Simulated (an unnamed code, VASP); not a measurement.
## TiC in VASP and in the unnamed code

POSCAR

```
TiC
1.0
    0.0000000000      2.1631850000      2.1631850000
    2.1631850000      0.0000000000      2.1631850000
    2.1631850000      2.1631850000      0.0000000000
Ti C
1 1
Direct
    0.0000000000      0.0000000000      0.0000000000
    0.5000000000      0.5000000000      0.5000000000
```

Contents of INCAR.step1:

```
PREC     = Accurate       # precision mode
ENCUT    = 660            # plane-wave cutoff, eV
ISMEAR   = -1             # smearing method
SIGMA    = 0.15           # smearing width, eV
LREAL    = F              # projectors in reciprocal space
LASPH    = T              # aspherical terms in the spheres
NELM     = 120            # most SCF steps
NBANDS   = 15             # bands
GGA      = PE             # functional
ALGO     = Normal         # electronic algorithm
EDIFF    = 1E-5           # SCF threshold, eV
LWAVE    = T              # write WAVECAR
LCHARG   = F              # write CHGCAR
GGA_COMPAT= F
```

Contents of INCAR.step2:

```
PREC     = Accurate       # precision mode
ENCUT    = 660            # plane-wave cutoff, eV
EDIFF    = 1E-6           # SCF threshold, eV
ISMEAR   = -1             # smearing method
SIGMA    = 0.15           # smearing width, eV
LREAL    = F              # projectors in reciprocal space
LASPH    = T              # aspherical terms in the spheres
NELM     = 120            # most SCF steps
ALGO     = Normal         # electronic algorithm
ISIF     = 2              # what is computed and relaxed
LWAVE    = F              # write WAVECAR
LCHARG   = F              # write CHGCAR
METAGGA  = R2SCAN         # meta-GGA
LMIXTAU  = T            
NBANDS   = 15             # bands
ISTART   = 1            
GGA_COMPAT= F
```

Contents of KPOINTS:

```
regular mesh
0
Gamma
  7 7 7
```

Input for the unnamed code:

```yaml
crystal:
  lattice:
    - [0.0, 2.163185, 2.163185]
    - [2.163185, 0.0, 2.163185]
    - [2.163185, 2.163185, 0.0]
  atoms:
    - { symbol: Ti, position: [0.0, 0.0, 0.0] }
    - { symbol: C, position: [0.5, 0.5, 0.5] }
  symmetry: { tolerance: 0.0003 }
kpoints:
  mp_grid: { grid: [7, 7, 7], shift: [0, 0, 0] }
magnetization:
  spin_polarized: false
scf:
  occupations: { method: fermi_dirac, width: 0.15 }
hamiltonian:
  pseudopotentials: { kind: paw }
  xc: r2scan
basis:
  ecutwfc: 500
output:
  forces: true
  stress: true
  eigenvalues: true
```

Alike in both runs: task single point; functional r2SCAN; k mesh 7 × 7 × 7; occupations fermi-dirac, width 0.15 eV; no spin polarisation.

|  | VASP | unnamed code |
| --- | --- | --- |
| version | VASP 6.6.1 | unnamed code |
| potentials or method | VASP PAW PBE potentials, release 64 (Ti_sv, C), cutoff 660 eV | PAW plane waves |
| valence electrons in the cell | 16 | 16 |

VASP gave:

```
gap on the k mesh at the Fermi level (eV) : none
pressure (GPa)                            : 1.1
```

Task: What did the unnamed code give for the same quantities?

Result: gap on the k mesh at the Fermi level (eV): none; pressure (GPa): 0.3.

VASP's potentials were made for PBE, not for r2SCAN. A gap of «none» marks a metal or a gap that the smearing closes. With one functional, cell and mesh, what is left measures potentials, basis and numerics.
